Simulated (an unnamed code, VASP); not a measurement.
**Two plane-wave programs on CrTeS**

The input POSCAR:

```
CrTeS
1.0
    3.3224305788      0.0000000000      0.0000000000
   -1.6612152894      2.8773092835      0.0000000000
    0.0000000000      0.0000000000     30.0820667296
Cr S Te
1 1 1
Direct
    0.0000000000      0.0000000000      0.3062763313
    0.3333333333      0.6666666667      0.3468051953
    0.6666666667      0.3333333333      0.2444631881
```

The input INCAR.step1:

```
PREC     = Accurate       # precision mode
ENCUT    = 520            # plane-wave cutoff, eV
ISMEAR   = -1             # smearing method
SIGMA    = 0.02           # smearing width, eV
LREAL    = False          # projectors in reciprocal space
LASPH    = True           # aspherical terms in the spheres
NELM     = 100            # most SCF steps
LDIPOL   = True         
IDIPOL   = 3            
DIPOL    = 0.5 0.5 0.299
NBANDS   = 19             # bands
GGA      = PE             # functional
ALGO     = Normal         # electronic algorithm
EDIFF    = 1E-4           # SCF threshold, eV
LWAVE    = True           # write WAVECAR
LCHARG   = False          # write CHGCAR
```

File INCAR.step2:

```
PREC     = Accurate       # precision mode
ENCUT    = 520            # plane-wave cutoff, eV
EDIFF    = 1E-6           # SCF threshold, eV
ISMEAR   = -1             # smearing method
SIGMA    = 0.02           # smearing width, eV
LREAL    = False          # projectors in reciprocal space
LASPH    = True           # aspherical terms in the spheres
NELM     = 100            # most SCF steps
ALGO     = Normal         # electronic algorithm
ISIF     = 2              # what is computed and relaxed
LWAVE    = False          # write WAVECAR
LCHARG   = False          # write CHGCAR
LDIPOL   = True         
IDIPOL   = 3            
DIPOL    = 0.5 0.5 0.299
METAGGA  = R2SCAN         # meta-GGA
LMIXTAU  = True         
NBANDS   = 19             # bands
ISTART   = 1
```

Contents of KPOINTS:

```
Automatic mesh
0
Gamma
  12 12 1
```

Input for the unnamed code:

```yaml
crystal:
  lattice:
    - [3.3224305788, 0.0, 0.0]
    - [-1.6612152894, 2.8773092835, 0.0]
    - [0.0, 0.0, 30.0820667296]
  atoms:
    - { symbol: Cr, position: [0.0, 0.0, 0.3062763313] }
    - { symbol: S, position: [0.3333333333, 0.6666666667, 0.3468051953] }
    - { symbol: Te, position: [0.6666666667, 0.3333333333, 0.2444631881] }
  periodic: [true, true, false]
kpoints:
  mp_grid: { grid: [12, 12, 1] }
  band_path:
    path:
      - [0.0, 0.0, 0.0]
      - [0.5, 0.0, 0.0]
      - [0.3333333333, 0.3333333333, 0.0]
      - [0.3, 0.3, 0.0]
    npoints: 1
hamiltonian:
  xc: r2scan
scf:
  occupations: { method: fermi_dirac, width: 0.02 }
  n_extra_bands: 4
output:
  forces: true
  stress: true
  eigenvalues: true
```

Alike in both runs: task single point; functional r2SCAN; k mesh 12 × 12 × 1; occupations fermi-dirac, width 0.02 eV; no spin polarisation.

|  | VASP | unnamed code |
| --- | --- | --- |
| version | VASP 6.6.1 | unnamed code |
| potentials or method | VASP PAW PBE potentials, release 64 (Cr_pv, S, Te) | plane waves, PAW |
| plane-wave cutoff (eV) | 520 | 500 |
| valence electrons in the cell | 24 | 36 |

|  | VASP | unnamed code | unnamed code less VASP |
| --- | --- | --- | --- |
| rms of the force components (eV/Å) | 0.011 | 0.000 | -0.0109 |

VASP's potentials were made for PBE, not for r2SCAN. Atom by atom the forces differ by 0.012 eV/Å (rms over components). The functional is the same, so the differences come from potentials, cutoffs and numerics. VASP's potentials hold 24 valence electrons a cell and the unnamed code's 36, so a difference there can come from the potentials and not from the codes.

Neither program's run includes spin-orbit coupling.

Run times:

- unnamed code: 18 s of wall time on 2 threads of an Arm Neoverse V2, started by `dft run input.yaml --threads 2 --pin off --max-ram 2764MiB --backend cpu --events-out ev --progress --plain --runs-dir out`.

Each time is that of a single run on a host shared with other jobs, which can slow it. A time includes anything else that the run computed. The unnamed code was a development build. These times show the scale of the cost.
